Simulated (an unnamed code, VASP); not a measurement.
One calculation of Al, two programs

INCAR

```
PREC = Accurate
ENCUT = 520
EDIFF = 1E-7
ISMEAR = 1
SIGMA = 0.03
LREAL = F
LASPH = T
NELM = 60
ALGO = Normal
ISIF = 2
LWAVE = F
LCHARG = F
GGA = CA
NBANDS = 8
```

Contents of KPOINTS:

```
Automatic mesh
0
Gamma
  14 14 14
```

File POSCAR:

```
Al
1.0
    0.0000000000      1.9916090303      1.9916090303
    1.9916090303      0.0000000000      1.9916090303
    1.9916090303      1.9916090303      0.0000000000
Al
1
Direct
    0.0000000000      0.0000000000      0.0000000000
```

Input for the unnamed code:

```yaml
crystal:
  lattice:
    - [0.0, 1.9916090303, 1.9916090303]
    - [1.9916090303, 0.0, 1.9916090303]
    - [1.9916090303, 1.9916090303, 0.0]
  atoms:
    - { symbol: Al, position: [0.0, 0.0, 0.0] }
hamiltonian:
  xc: lda
  pseudopotentials:
    kind: paw
    paw:
      Al: "pseudopotentials/Al.paw"
basis:
  ecutwfc: 420
  fft_grid_basis: typed
kpoints:
  mp_grid: { grid: [14, 14, 14], shift: [0, 0, 0] }
magnetization:
  spin_polarized: false
scf:
  occupations: { method: methfessel_paxton, width: 0.03 }
  lower_state_search: "off"
output:
  stress: true
```

Alike in both runs: task single point; functional LDA; k mesh 14 × 14 × 14; occupations methfessel-paxton of order 1, width 0.03 eV; no spin polarisation.

|  | VASP | unnamed code |
| --- | --- | --- |
| version | VASP 6.6.1 | unnamed code |
| potentials or method | VASP PAW LDA potentials, release 64 (Al), cutoff 520 eV | plane waves (420 eV) with PAW, scalar-relativistic |
| valence electrons in the cell | 3 | 3 |

The unnamed code gave:

```
pressure (GPa) : -0.2
```

Problem. Which values does VASP return?

Solution. Pressure (GPa): -0.1.

LDA's correlation is that of Perdew and Zunger in VASP and of Perdew and Wang (1992) in the unnamed code.

Cost of the runs:

|  | unnamed code | VASP |
| --- | --- | --- |
| wall time | 0.48 s | not given |
| run on | 2 threads | 1 core |
| processor | Arm Neoverse V1 | AMD EPYC 7R13 |
| launch command | `dft run input.yaml --threads 2 --pin off --max-ram 5120MiB --backend cpu --events-out ev --progress --plain --runs-dir out` | `mpirun -np 1 vasp_std > vasp.out` |

Each time is that of a single run on a host shared with other jobs, which can slow it. A run may also have computed things that aren't shown. The unnamed code was a development build. These times show the scale of the cost.
